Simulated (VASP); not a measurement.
Set up this calculation in VASP 6.6.1, as the native input.

```yaml
Task: single point
Functional: PBE
Potentials_or_basis: VASP PAW PBE potentials, release 64 (Te, Ta_pv)
Cutoff: 400 eV
k_mesh: 2 × 2 × 2
Occupations: gaussian, width 0.1 eV
Spin: no spin polarisation
Dipole_correction: no
Further_INCAR_settings: ALGO = Normal; EDIFF = 1e-06; NBANDS = 90
```

The structure of Ta7Te12 (a cell with a defect) lies in POSCAR:

```
Ta7Te12
1.0
    0.0000000000      7.0138320000      0.0000000000
    0.3724860000     -1.7534580000      7.2441750000
   10.2703980000     -1.7534580000      0.0000000000
Te Ta
12 7
Direct
    0.0472525161      0.2249572933      0.9743028028
    0.4390924861      0.7494682279      0.0360840522
    0.0970716839      0.6783418402      0.7145842996
    0.4025566342      0.3360332957      0.2772865571
    0.2185387549      0.2338154448      0.6434323208
    0.2824998211      0.7658513219      0.3732767809
    0.5531585439      0.2252778267      0.9748998202
    0.9523277280      0.7504803515      0.0351385191
    0.5973245644      0.6791822395      0.7150291668
    0.9053387471      0.3344915052      0.2791085211
    0.7157979023      0.2486463952      0.6218279660
    0.7874190939      0.7658506317      0.3694090883
    0.1124584636      0.0675854738      0.3886819534
    0.4006603798      0.9470160508      0.6089536919
    0.2121996772      0.9838880204      0.8613137959
    0.2882243367      0.0100160474      0.1512561794
    0.6165850897      0.0627985934      0.3847286544
    0.8748988996      0.9462391508      0.6083985415
    0.7855494966      0.0068853941      0.1370577155
```

One way to write it, as run:

INCAR

```
  ALGO = Normal
  EDIFF = 1E-6
  ENCUT = 400
  GGA = PE
  GGA_COMPAT = False
  ISIF = 2
  ISMEAR = 0
  LASPH = True
  LCHARG = False
  LREAL = False
  LWAVE = False
  NBANDS = 90
  NELM = 120
  PREC = Accurate
  SIGMA = 0.1
```

KPOINTS

```
k-points
0
Gamma
  2 2 2
```

Potentials or basis: VASP PAW PBE potentials, release 64 (Te, Ta_pv).

Command:

```console
$ cat potpaw_PBE.64/Te/POTCAR potpaw_PBE.64/Ta_pv/POTCAR > POTCAR
$ mpirun -np 1 vasp_std > vasp.out
```

It gave:

```
Pressure               : 1.2 GPa
Largest force          : 0.031 eV/Å
Band gap on the k mesh : zero (an odd number of electrons rules out a gap without spin polarisation)
```

Caveat: the k points lie up to 0.47 Å⁻¹ apart, too coarse for converged energies and pressures of a metal; spin-orbit coupling is left out, which moves the levels of the heavy elements; an odd number of electrons without spin polarisation forces a metal; a magnetic or distorted state may lie lower.

It took 7.3 min on 1 thread of Oxide Virtual Turin-like Processor, with other jobs on the host, peak memory 0.45 GiB.
